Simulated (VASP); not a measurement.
# TlS (Pm-3m) in VASP: notebook

The runs below take TlS through relaxation of cell and atoms, with LDA.

Everything below comes from runs of VASP 6.6.1. Logs are shortened: lines on timing, memory, paths and dates and some standing lists are left out, and cuts for length are marked.

## 1. The cell of the first run

The structure is cubic, space group Pm-3m (No. 221). Conventional cell: a = 3.596 Å, b = 3.596 Å, c = 3.596 Å, α = 90.00°, β = 90.00°, γ = 90.00°. Within 4.1 Å of Tl (site symmetry m-3m) lie 8 S at 3.11 Å and 6 Tl at 3.60 Å. S (site symmetry m-3m) has 8 Tl at 3.11 Å and 6 S at 3.60 Å within 4.1 Å.

## 2. Relaxation of cell and atoms, LDA

INCAR reads:

```
SYSTEM = TlS
PREC = Accurate ; ENCUT = 600
EDIFF = 1E-7 ; ISMEAR = 1
SIGMA = 0.1 ; LREAL = .False.
LASPH = .True. ; NELM = 80
ALGO = Normal ; ISIF = 3
LWAVE = .False. ; LCHARG = .False.
IBRION = 2 ; NSW = 80
EDIFFG = -0.001
```

KPOINTS reads:

```
Automatic mesh
0
Gamma
  8 8 8
  0 0 0
```

POSCAR reads:

```
TlS
1.0
    3.5956350000      0.0000000000      0.0000000000
    0.0000000000      3.5956350000      0.0000000000
    0.0000000000      0.0000000000      3.5956350000
Tl S
1 1
Direct
    0.5000000000      0.5000000000      0.5000000000
    0.0000000000      0.0000000000      0.0000000000
```

Potentials or basis: VASP PAW LDA potentials, release 64 (Tl_d, S).

Run with:

```console
> cat potpaw_LDA.64/Tl_d/POTCAR potpaw_LDA.64/S/POTCAR > POTCAR
> mpirun -np 1 vasp_std > vasp.out
```

OUTCAR:

```text
SYSTEM = TlS
   PREC = Accurate
   ENCUT = 600
   EDIFF = 1E-7
   ISMEAR = 1
   LREAL = .False.
   LASPH = .True.
   NELM = 80
   ISIF = 3
   IBRION = 2
   NSW = 80
   EDIFFG = -0.001

 ion  position               nearest neighbor table
   1  0.500  0.500  0.500-   2 3.11   2 3.11   2 3.11   2 3.11   2 3.11   2 3.11   2 3.11   2 3.11

   2  0.000  0.000  0.000-   1 3.11   1 3.11   1 3.11   1 3.11   1 3.11   1 3.11   1 3.11   1 3.11

  LATTYP: Found a simple cubic cell.
 ALAT       =     3.5956350000

  Lattice vectors:

 A1 = (   3.5956350000,   0.0000000000,   0.0000000000)
 A2 = (   0.0000000000,   3.5956350000,   0.0000000000)
 A3 = (   0.0000000000,   0.0000000000,   3.5956350000)

Analysis of symmetry for initial positions (statically):
=====================================================================
 Subroutine PRICEL returns:
 Original cell was already a primitive cell.

 Routine SETGRP: Setting up the symmetry group for a
 simple cubic supercell.

 Subroutine GETGRP returns: Found 48 space group operations
 (whereof 48 operations were pure point group operations)
 out of a pool of 48 trial point group operations.

The static configuration has the point symmetry O_h .

Analysis of symmetry for dynamics (positions and initial velocities):
=====================================================================
 Subroutine PRICEL returns:
 Original cell was already a primitive cell.

 Routine SETGRP: Setting up the symmetry group for a
 simple cubic supercell.

 Subroutine GETGRP returns: Found 48 space group operations
 (whereof 48 operations were pure point group operations)
 out of a pool of 48 trial point group operations.

The dynamic configuration has the point symmetry O_h .

 Subroutine INISYM returns: Found 48 space group operations
 (whereof 48 operations are pure point group operations),
 and found     1 'primitive' translations

----------------------------------------------------------------------------------------

                                     Primitive cell

  volume of cell :      46.4865

  direct lattice vectors                    reciprocal lattice vectors
     3.595635000  0.000000000  0.000000000     0.278114992  0.000000000  0.000000000
     0.000000000  3.595635000  0.000000000     0.000000000  0.278114992  0.000000000
     0.000000000  0.000000000  3.595635000     0.000000000  0.000000000  0.278114992

[... 118 lines left out ...]
  volume of cell :       46.49
 maximum number of plane-waves:      1596
 NGX is ok and might be reduce to    30

--------------------------------------- Ionic step        1  -------------------------------------------

 number of electron      19.0000004 magnetization

 Free energy of the ion-electron system (eV)
  ---------------------------------------------------
  ext. energy  EPLUGINS =         0.00000000
  ---------------------------------------------------
  free energy    TOTEN  =        -7.56334973 eV

  energy without entropy =       -7.55752425  energy(sigma->0) =       -7.56140790

------------------------ aborting loop because EDIFF is reached ----------------------------------------

  FORCE on cell =-STRESS in cart. coord.  units (eV):
  Direction    XX          YY          ZZ          XY          YZ          ZX
  --------------------------------------------------------------------------------------
  -------------------------------------------------------------------------------------
  Total       -1.4103870     -1.4103870     -1.4103870      0.0000000      0.0000000     -0.0000000
  in kB      -48.6096040    -48.6096040    -48.6096040      0.0000000      0.0000000     -0.0000000
  external PRESSURE =     -48.6096040 kB  Pullay stress =       0.0000000 kB
[... 89 lines left out ...]
  FREE ENERGIE OF THE ION-ELECTRON SYSTEM (eV)
  ---------------------------------------------------
  free  energy   TOTEN  =        -7.6375199764 eV

  energy  without entropy=       -7.6342171042  energy(sigma->0) =       -7.63641902

[... ionic steps 4 to 13 ...]

--------------------------------------- Ionic step       14  -------------------------------------------

 number of electron      18.9999999 magnetization

------------------------ aborting loop because EDIFF is reached ----------------------------------------
[... 67 lines left out ...]
--------------------------------------- Ionic step       16  -------------------------------------------

 number of electron      18.9999999 magnetization

 Free energy of the ion-electron system (eV)
  ---------------------------------------------------
  ext. energy  EPLUGINS =         0.00000000
  ---------------------------------------------------
  free energy    TOTEN  =        -7.63752002 eV

  energy without entropy =       -7.63421565  energy(sigma->0) =       -7.63641856

 E-fermi :   6.3548     XC(G=0): -11.0729

 val. band max:        6.3255418359   @ k =   0.5000   0.5000   0.0000
 cond. band min:       6.3948690003   @ k =   0.3750   0.2500   0.1250
 fundamental gap:      0.0693271644
 Fermi energy:         6.3548108429

 k-point     1 :       0.0000    0.0000    0.0000
  band No.  band energies     occupation
      1      -6.9786      2.00000
      2      -4.6045      2.00000
      3      -4.6045      2.00000
      4      -4.0562      2.00000
      5      -4.0562      2.00000
      6      -4.0562      2.00000
      7       2.3840      2.00000
      8       5.0547      2.00000
      9       5.0547      2.00000
     10       5.0547      2.00000
     11      12.9830      0.00000
     12      12.9830      0.00000
     13      16.1466      0.00000
[... 354 lines left out ...]
  band No.  band energies     occupation
      1      -5.8090      2.00000
      2      -4.3417      2.00000
      3      -4.2878      2.00000
      4      -4.2395      2.00000
      5      -3.9330      2.00000
      6      -3.3810      2.00000
      7       0.8741      2.00000
      8       2.6172      2.00000
      9       3.9682      2.00000
     10       5.9015      2.00000
     11      11.2633      0.00000
     12      11.4631      0.00000
     13      14.3369      0.00000

 [... further k-points ...]

------------------------ aborting loop because EDIFF is reached ----------------------------------------

  FORCE on cell =-STRESS in cart. coord.  units (eV):
  Direction    XX          YY          ZZ          XY          YZ          ZX
  --------------------------------------------------------------------------------------
  -------------------------------------------------------------------------------------
  Total       -0.0008227     -0.0008227     -0.0008227      0.0000000     -0.0000000     -0.0000000
  in kB       -0.0313138     -0.0313138     -0.0313138      0.0000000     -0.0000000     -0.0000000
  external PRESSURE =      -0.0313138 kB  Pullay stress =       0.0000000 kB
[... 17 lines left out ...]
  FREE ENERGIE OF THE ION-ELECTRON SYSTEM (eV)
  ---------------------------------------------------
  free  energy   TOTEN  =        -7.6375200165 eV

  energy  without entropy=       -7.6342156517  energy(sigma->0) =       -7.63641856

 reached required accuracy - stopping structural energy minimisation
```

CONTCAR:

```text
TlS
   1.00000000000000
     3.4786527490122561   -0.0000000000000000   -0.0000000000000000
     0.0000000000000000    3.4786527490122561   -0.0000000000000001
     0.0000000000000001    0.0000000000000001    3.4786527490122561
  Tl              S
     1     1
Direct
     0.5000000000000000    0.5000000000000000    0.5000000000000000
     0.0000000000000000    0.0000000000000000    0.0000000000000000

  0.00000000E+00  0.00000000E+00  0.00000000E+00
  0.00000000E+00  0.00000000E+00  0.00000000E+00
```

It took 1.8 min on 1 thread of Intel Xeon 8481C, shared host; peak memory 0.18 GiB.

Results:

| Property | Result |
| --- | --- |
| Free energy | -7.6375 eV |
| Relaxed volume | 21.05 Å³/atom |
| Relaxed cell | a = 3.479 Å, b = 3.479 Å, c = 3.479 Å, α = 90.00°, β = 90.00°, γ = 90.00° |
| Space group after relaxing (to 0.1 Å) | Pm-3m (No. 221) |
| Energy gained by relaxing | 37.1 meV/atom |
| Ionic steps | 16 |
| Pressure after relaxing | 0.0 GPa |
| Band gap on the k mesh | zero (an odd number of electrons rules out a gap without spin polarisation) |

Step by step:
```
step  energy change (eV)  largest force (eV/Å)  pressure (GPa)  volume (Å³)
   1              0.0000                0.0000           -4.86        46.49
   2             -0.0740                0.0000            0.30        41.90
   3             -0.0742                0.0000            0.01        42.09
   4             -0.0741                0.0000           -0.12        42.18
   5             -0.0741                0.0000           -0.12        42.18
   6             -0.0741                0.0000           -0.12        42.17
   7             -0.0741                0.0000           -0.11        42.17
   8             -0.0741                0.0000           -0.11        42.17
   9             -0.0741                0.0000           -0.12        42.17
  10             -0.0741                0.0000           -0.12        42.17
  11             -0.0741                0.0000           -0.11        42.16
  12             -0.0742                0.0000           -0.10        42.16
  13             -0.0742                0.0000           -0.09        42.15
  14             -0.0742                0.0000           -0.07        42.13
  15             -0.0742                0.0000           -0.01        42.10
  16             -0.0742                0.0000            0.00        42.10
```

Final structure:
```yaml
crystal:
  lattice:
    - [3.47865, 0.00000, 0.00000]
    - [0.00000, 3.47865, 0.00000]
    - [0.00000, 0.00000, 3.47865]
  atoms:
    - { symbol: Tl, position: [0.50000, 0.50000, 0.50000] }
    - { symbol: S, position: [0.00000, 0.00000, 0.00000] }
```

Caveat: spin-orbit coupling is left out, which moves the levels of the heavy elements; an odd number of electrons without spin polarisation forces a metal; a magnetic or distorted state may lie lower.

(Part 1 of 2 ends here.)

The gap in the log of VASP goes by the Fermi energy; the results here count the filled bands.